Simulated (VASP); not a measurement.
# Ge13H15 in VASP: single point with PBEsol

Aim: the single point of Ge13H15 with PBEsol.

Everything below comes from runs of VASP 6.6.1. Logs are shortened: lines on timing, memory, paths and dates and some standing lists are left out, and cuts for length are marked.

### Step 1. The cell of the first run

The cell holds a wire or tube with vacuum around it, 56 atoms: a = 19.400 Å, b = 19.400 Å, c = 9.830 Å, α = 90.00°, β = 90.00°, γ = 90.00°.

### Step 2. Single point, PBEsol

Contents of INCAR:

```
PREC = Accurate
ENCUT = 520
EDIFF = 1E-7
ISMEAR = -1
SIGMA = 0.05
LREAL = Auto
LASPH = True
NELM = 80
ALGO = Normal
ISIF = 2
LWAVE = False
LCHARG = True
GGA = PS
LELF = True
LVHAR = True
NBANDS = 231
NCORE = 2
```

Contents of KPOINTS:

```
Automatic mesh
0
Gamma
  1 1 3
```

Contents of POSCAR:

```
Ge13H15
1.0
   13.7178720000    -13.7178720000      0.0000000000
    7.9200170000      7.9200170000    -15.8400340000
    5.6755920000      5.6755920000      5.6755920000
Ge H
26 30
Direct
    0.4997390000      0.6187840000      0.9993680000
    0.4999830000      0.3826430000      0.3349240000
    0.2915900000      0.5071650000      0.6691920000
    0.7080640000      0.5073170000      0.6689310000
    0.4997510000      0.6173640000      0.2482690000
    0.5000150000      0.3812020000      0.5838220000
    0.2917050000      0.4927500000      0.9142210000
    0.7080310000      0.4929720000      0.9139650000
    0.4998690000      0.4999850000      0.6671300000
    0.4998700000      0.4999980000      0.9160490000
    0.3970540000      0.4405020000      0.9993380000
    0.6014570000      0.5587660000      0.3348970000
    0.5979370000      0.3161830000      0.6690390000
    0.3898450000      0.6766730000      0.6687970000
    0.3982700000      0.4412400000      0.2482610000
    0.6026880000      0.5594810000      0.5838230000
    0.6103810000      0.3233330000      0.9140670000
    0.4018800000      0.6838670000      0.9139080000
    0.6027730000      0.4406510000      0.9992960000
    0.3981660000      0.5585960000      0.3349900000
    0.4021130000      0.3160970000      0.6688890000
    0.6104810000      0.6767340000      0.6692980000
    0.6015730000      0.4413950000      0.2482210000
    0.3969300000      0.5592910000      0.5838960000
    0.3897810000      0.3231970000      0.9139340000
    0.5976520000      0.6839200000      0.9142880000
    0.5000760000      0.3072320000      0.2825660000
    0.2786530000      0.4368600000      0.6007740000
    0.2313200000      0.5551690000      0.6292190000
    0.7210700000      0.4369890000      0.6006640000
    0.7682480000      0.5553710000      0.6286930000
    0.4996760000      0.6928000000      0.3005290000
    0.2315070000      0.4447380000      0.9546190000
    0.2789260000      0.5631650000      0.9823740000
    0.7682990000      0.4449790000      0.9540810000
    0.7207230000      0.5634470000      0.9819310000
    0.6667190000      0.5965430000      0.2825290000
    0.5866560000      0.2400010000      0.6287350000
    0.6652340000      0.3403660000      0.6006840000
    0.3184740000      0.7053460000      0.6278070000
    0.4447870000      0.7226100000      0.6008440000
    0.3330060000      0.4034210000      0.3005120000
    0.5559580000      0.2768710000      0.9822810000
    0.6822060000      0.2954100000      0.9540900000
    0.3344010000      0.6598160000      0.9817490000
    0.4133760000      0.7600270000      0.9541550000
    0.3328330000      0.5962530000      0.2826230000
    0.4134240000      0.2399240000      0.6285360000
    0.3348020000      0.3401810000      0.6004180000
    0.5564670000      0.7234610000      0.6006340000
    0.6823960000      0.7045150000      0.6296410000
    0.6668920000      0.4037040000      0.3005710000
    0.3181390000      0.2949890000      0.9543890000
    0.4444780000      0.2770120000      0.9819940000
    0.6650170000      0.6598980000      0.9826340000
    0.5859690000      0.7600960000      0.9542370000
```

Potentials or basis: VASP PAW PBE potentials, release 64 (Ge_d, H).

Run with:

```sh
> cat potpaw_PBE.64/Ge_d/POTCAR potpaw_PBE.64/H/POTCAR > POTCAR
> mpirun -np 4 vasp_std > vasp.out
```

OUTCAR:

```text
PREC = Accurate
   ENCUT = 520
   EDIFF = 1E-7
   ISMEAR = -1
   LREAL = Auto
   LASPH = True
   NELM = 80
   ISIF = 2
   GGA = PS

 ion  position               nearest neighbor table
   1  0.500  0.619  0.999-  18 2.43  26 2.43  10 2.45   5 2.45
   2  0.500  0.383  0.335-  27 1.55  23 2.43  15 2.43   6 2.45
   3  0.292  0.507  0.669-  28 1.54  29 1.55   7 2.42  24 2.43
   4  0.708  0.507  0.669-  30 1.54  31 1.55   8 2.42  16 2.43
   5  0.500  0.617  0.248-  32 1.55  20 2.43  12 2.43   1 2.45
   6  0.500  0.381  0.584-  13 2.43  21 2.43   9 2.45   2 2.45
[... 18 lines left out ...]
  25  0.390  0.323  0.914-  54 1.54  53 1.55  21 2.42  11 2.43
  26  0.598  0.684  0.914-  55 1.54  56 1.55  22 2.43   1 2.43
  27  0.500  0.307  0.283-   2 1.55
  28  0.279  0.437  0.601-   3 1.54
  29  0.231  0.555  0.629-   3 1.55
  30  0.721  0.437  0.601-   4 1.54
  31  0.768  0.555  0.629-   4 1.55
  32  0.500  0.693  0.301-   5 1.55
[... 22 lines left out ...]
  55  0.665  0.660  0.983-  26 1.54
  56  0.586  0.760  0.954-  26 1.55

  LATTYP: Found a simple tetragonal cell.
 ALAT       =    19.4000006293
 C/A-ratio  =     0.5067223396

  Lattice vectors:

 A1 = (  13.7178720000, -13.7178720000,   0.0000000000)
 A2 = (   7.9200170000,   7.9200170000, -15.8400340000)
 A3 = (   5.6755920000,   5.6755920000,   5.6755920000)

Analysis of symmetry for initial positions (statically):
=====================================================================
 Subroutine PRICEL returns:
 Original cell was already a primitive cell.

 Routine SETGRP: Setting up the symmetry group for a
 simple tetragonal supercell.

 Subroutine GETGRP returns: Found  1 space group operations
 (whereof  1 operations were pure point group operations)
 out of a pool of 16 trial point group operations.

The static configuration has the point symmetry C_1 .

Analysis of symmetry for dynamics (positions and initial velocities):
=====================================================================
 Subroutine PRICEL returns:
 Original cell was already a primitive cell.

 Routine SETGRP: Setting up the symmetry group for a
 simple tetragonal supercell.

 Subroutine GETGRP returns: Found  1 space group operations
 (whereof  1 operations were pure point group operations)
 out of a pool of 16 trial point group operations.

The dynamic configuration has the point symmetry C_1 .

 Subroutine INISYM returns: Found  1 space group operations
 (whereof  1 operations are pure point group operations),
 and found     1 'primitive' translations

----------------------------------------------------------------------------------------

                                     Primitive cell

  volume of cell :    3699.7747

  direct lattice vectors                    reciprocal lattice vectors
    13.717872000-13.717872000  0.000000000     0.036448802 -0.036448802  0.000000000
     7.920017000  7.920017000-15.840034000     0.021043726  0.021043726 -0.042087452
     5.675592000  5.675592000  5.675592000     0.058731025  0.058731025  0.058731025

  length of vectors
    19.400000629 19.400000404  9.830413707     0.051546390  0.051546391  0.101725119

  position of ions in fractional coordinates (direct lattice)
     0.499739000  0.618784000  0.999368000
     0.499983000  0.382643000  0.334924000
     0.291590000  0.507165000  0.669192000
     0.708064000  0.507317000  0.668931000
     0.499751000  0.617364000  0.248269000
     0.500015000  0.381202000  0.583822000
[... 48 lines left out ...]
     0.665017000  0.659898000  0.982634000
     0.585969000  0.760096000  0.954237000

  ion indices of the primitive-cell ions
   primitive index   ion index
                 1           1
                 2           2
                 3           3
                 4           4
                 5           5
                 6           6
[... 48 lines left out ...]
                55          55
                56          56

----------------------------------------------------------------------------------------

 KPOINTS: Automatic mesh

Automatic generation of k-mesh.
 Grid dimensions read from file:
 generate k-points for:    1    1    3

 Generating k-lattice:

  Cartesian coordinates                     Fractional coordinates (reciprocal lattice)
     0.036448802 -0.036448802  0.000000000     1.000000000  0.000000000  0.000000000
     0.021043726  0.021043726 -0.042087452     0.000000000  1.000000000  0.000000000
     0.019577008  0.019577008  0.019577008     0.000000000  0.000000000  0.333333333

  Length of vectors
     0.051546390  0.051546391  0.033908373

  Shift w.r.t. Gamma in fractional coordinates (k-lattice)
     0.000000000  0.000000000  0.000000000

 Subroutine IBZKPT returns following result:
 ===========================================

 Found      2 irreducible k-points:

 Following reciprocal coordinates:
            Coordinates               Weight
  0.000000  0.000000  0.000000      1.000000
  0.000000  0.000000  0.333333      2.000000
   k-points           NKPTS =      2   k-points in BZ     NKDIM =      2   number of bands    NBANDS=    232
   number of dos      NEDOS =    301   number of ions     NIONS =     56
   total plane-waves  NPLWV = ******
   dimension x,y,z NGX =   144 NGY =  144 NGZ =   80
   dimension x,y,z NGXF=   288 NGYF=  288 NGZF=  160
   ions per type =              26  30
   NGX,Y,Z   is equivalent  to a cutoff of  12.34, 12.34, 13.53 a.u.
   NGXF,Y,Z  is equivalent  to a cutoff of  24.68, 24.68, 27.06 a.u.
 SYSTEM =  unknown system
   PREC   = accura    normal or accurate (medium, high low for compatibility)
   ISTART =      0    job   : 0-new  1-cont  2-samecut
   ICHARG =      2    charge: 1-file 2-atom 10-const
   ISPIN  =      1    spin polarized calculation?
   LNONCOLLINEAR =      F non collinear calculations
   LSORBIT =      F    spin-orbit coupling
   LASPH  =      T    aspherical Exc in radial PAW
   ENCUT  =  520.0 eV  38.22 Ry    6.18 a.u.  36.07 36.07 18.28*2*pi/ulx,y,z
   NELM   =     80;   NELMIN=  2; NELMDL= -5     # of ELM steps
   EDIFF  = 0.1E-06   stopping-criterion for ELM
   LREAL  =      T    real-space projection
   EDIFFG = 0.1E-05   stopping-criterion for IOM
   NSW    =      0    number of steps for IOM
   IBRION =     -1    ionic relax: 0-MD 1-quasi-New 2-CG
   NFREE  =      0    steps in history (QN), initial steepest desc. (CG)
   ISIF   =      2    stress and relaxation
   ISYM   =      2    0-nonsym 1-usesym 2-fastsym
   POTIM  = 0.5000    time-step for ionic-motion
   TEBEG  =    0.0;   TEEND  =   0.0 temperature during run
   PSTRESS=    0.0 pullay stress
   NELECT =     394.0000    total number of electrons
   NUPDOWN=      -1.0000    fix difference up-down
   EMIN   =  10.00;   EMAX   =-10.00  energy-range for DOS
   EFERMI =   0.00;   METHOD = LEGACY
   ISMEAR =    -1;   SIGMA  =   0.05  broadening in eV -4-tet -1-fermi 0-gaus
   EFERMI_NEDOS =   21; number of points for ismear=-14 and -15
   IALGO  =     38    algorithm
   IMIX   =      4    mixing-type and parameters
     AMIX     =   0.40;   BMIX     =  1.00
     AMIX_MAG =   1.60;   BMIX_MAG =  1.00
  volume/ion in A,a.u.               =      66.07       445.84
  Fermi-wavevector in a.u.,A,eV,Ry     =   0.775976  1.466383  8.192602  0.602139
  Thomas-Fermi vector in A             =   1.878357
   LORBIT       =      0    0 simple, 1 ext, 2 COOP (PROOUT), +10 PAW based schemes
   GGA     = PS    functional components
   LHFCALC =     F    Hartree Fock is set to
   AEXX    =    0.0000 exact exchange contribution
   IVDW    =     0    specifies the selected vdW correction
   LEPSILON=     F    determine dielectric tensor
   LRPA    =     F    only Hartree local field effects (RPA)
 non-spin polarized calculation
  energy-cutoff  :      520.00
  volume of cell :     3699.77
 maximum number of plane-waves:     99697
   NGX = 73   NGY = 73   NGZ = 37

 number of electron     393.9999727 magnetization

 Free energy of the ion-electron system (eV)
  ---------------------------------------------------
  ext. energy  EPLUGINS =         0.00000000
  ---------------------------------------------------
  free energy    TOTEN  =      -219.83476123 eV

  energy without entropy =     -219.83476123  energy(sigma->0) =     -219.83476123

 E-fermi :  -2.4927     XC(G=0):  -2.5976

 val. band max:       -3.6855988163   @ k =   0.0000   0.0000   0.0000
 cond. band min:      -1.1429011883   @ k =   0.0000   0.0000   0.0000
 fundamental gap:      2.5426976280
 Fermi energy:        -2.4926952018

 k-point     1 :       0.0000    0.0000    0.0000
  band No.  band energies     occupation
      1     -27.4056      2.00000
      2     -27.3838      2.00000
      3     -27.3835      2.00000
      4     -27.3726      2.00000
      5     -27.3724      2.00000
      6     -27.3455      2.00000
[... 201 lines left out ...]
    208       0.0370      0.00000
    209       0.0806      0.00000

 k-point     2 :       0.0000    0.0000    0.3333
  band No.  band energies     occupation
      1     -27.4056      2.00000
      2     -27.3843      2.00000
      3     -27.3841      2.00000
      4     -27.3723      2.00000
      5     -27.3721      2.00000
      6     -27.3449      2.00000
[... 201 lines left out ...]
    208      -0.1182      0.00000
    209      -0.0359      0.00000
 [bands above 209 left out]

------------------------ aborting loop because EDIFF is reached ----------------------------------------

  FORCE on cell =-STRESS in cart. coord.  units (eV):
  Direction    XX          YY          ZZ          XY          YZ          ZX
  --------------------------------------------------------------------------------------
  -------------------------------------------------------------------------------------
  Total       -2.0753680     -2.1222095     -2.1051016     -1.0376306     -1.0378377     -1.0502267
  in kB       -0.8987324     -0.9190170     -0.9116085     -0.4493431     -0.4494328     -0.4547978
  external PRESSURE =      -0.9097860 kB  Pullay stress =       0.0000000 kB

 VOLUME and BASIS-vectors are now :
 -----------------------------------------------------------------------------
  energy-cutoff  :      520.00
  volume of cell :     3699.77
      direct lattice vectors                 reciprocal lattice vectors
    13.717872000-13.717872000  0.000000000     0.036448802 -0.036448802  0.000000000
     7.920017000  7.920017000-15.840034000     0.021043726  0.021043726 -0.042087452
     5.675592000  5.675592000  5.675592000     0.058731025  0.058731025  0.058731025

 POSITION                                       TOTAL-FORCE (eV/Angst)
 -----------------------------------------------------------------------------------
     17.42814      3.71743     -4.12955        -0.005525     -0.006065     -0.011802
     11.79013     -1.92727     -4.16019        -0.013353     -0.011664      0.011086
     11.81481      3.81482     -4.23545        -0.037275      0.008836     -0.012328
     17.52767     -1.89859     -4.23934         0.004006     -0.035383     -0.014609
     13.15413     -0.55691     -8.36999         0.012486      0.013315     -0.012845
     13.19180     -0.52648     -2.72472         0.001420      0.003066      0.011915
[... 48 lines left out ...]
     19.92605      1.68081     -4.87578        -0.028081      0.014222     -0.022999
     19.47408      3.39759     -6.62409        -0.013689     -0.021265      0.018866
 -----------------------------------------------------------------------------------
    total drift:                               -0.004109      0.003947      0.000865

  FREE ENERGIE OF THE ION-ELECTRON SYSTEM (eV)
  ---------------------------------------------------
  free  energy   TOTEN  =      -219.8347612278 eV

  energy  without entropy=     -219.8347612277  energy(sigma->0) =     -219.83476123
```

It took 67 min on 4 MPI ranks of Intel Xeon Platinum 8259CL at 2.50GHz (Skylake/Cascade Lake), shared host; peak memory 1 GiB.

What came out:

```
Free energy            : -219.8348 eV
Largest force          : 0.048 eV/Å
Band gap on the k mesh : 2.54 eV
```

Forces on the atoms (eV/Å):
```
Ge  -0.006 -0.006 -0.012
Ge  -0.013 -0.012  0.011
Ge  -0.037  0.009 -0.012
Ge   0.004 -0.035 -0.015
Ge   0.012  0.013 -0.013
Ge   0.001  0.003  0.012
Ge  -0.006  0.033  0.019
Ge   0.032 -0.008  0.015
Ge  -0.002 -0.001 -0.002
Ge   0.002  0.005  0.004
Ge  -0.008 -0.007 -0.008
Ge   0.017 -0.014 -0.013
Ge  -0.012 -0.043  0.005
Ge  -0.011  0.004 -0.041
Ge  -0.017  0.012  0.015
Ge   0.008  0.001  0.003
Ge   0.016 -0.005  0.035
Ge   0.013  0.036 -0.009
Ge  -0.005 -0.009 -0.005
Ge  -0.016  0.016 -0.013
Ge  -0.046 -0.013  0.004
Ge   0.003 -0.011 -0.038
Ge   0.015 -0.016  0.012
Ge   0.006  0.006  0.001
Ge  -0.004  0.020  0.034
Ge   0.033  0.013 -0.009
H    0.013  0.014 -0.017
H    0.029  0.019 -0.005
H    0.019 -0.016  0.014
H    0.017  0.029 -0.006
H   -0.013  0.019  0.015
H   -0.014 -0.015  0.020
H    0.015 -0.016 -0.019
H   -0.022 -0.030  0.011
H   -0.013  0.020 -0.020
H   -0.027 -0.024  0.014
H   -0.017  0.013  0.013
H    0.016  0.020 -0.016
H   -0.006  0.030  0.022
H    0.015 -0.014  0.021
H   -0.007  0.021  0.032
H    0.018 -0.012 -0.014
H    0.012 -0.024 -0.031
H   -0.021  0.019 -0.016
H    0.011 -0.030 -0.021
H   -0.019 -0.016  0.017
H    0.013 -0.017  0.014
H    0.021  0.016 -0.016
H    0.034 -0.004  0.022
H    0.016 -0.005  0.029
H   -0.013  0.015  0.020
H   -0.012  0.018 -0.015
H    0.016 -0.021 -0.015
H   -0.024  0.010 -0.029
H   -0.028  0.014 -0.023
H   -0.014 -0.021  0.019
```

Levels at points of the mesh, in eV from the valence-band top:
```tsv
k point	band 195	band 196	band 197	band 198	band 199	band 200
(0.00, 0.00, 0.00)	-0.66	-0.66	0.00	2.54	2.82	2.93
```

Caveat: the PAW data sets were made with another functional, which shifts forces and pressure a little.
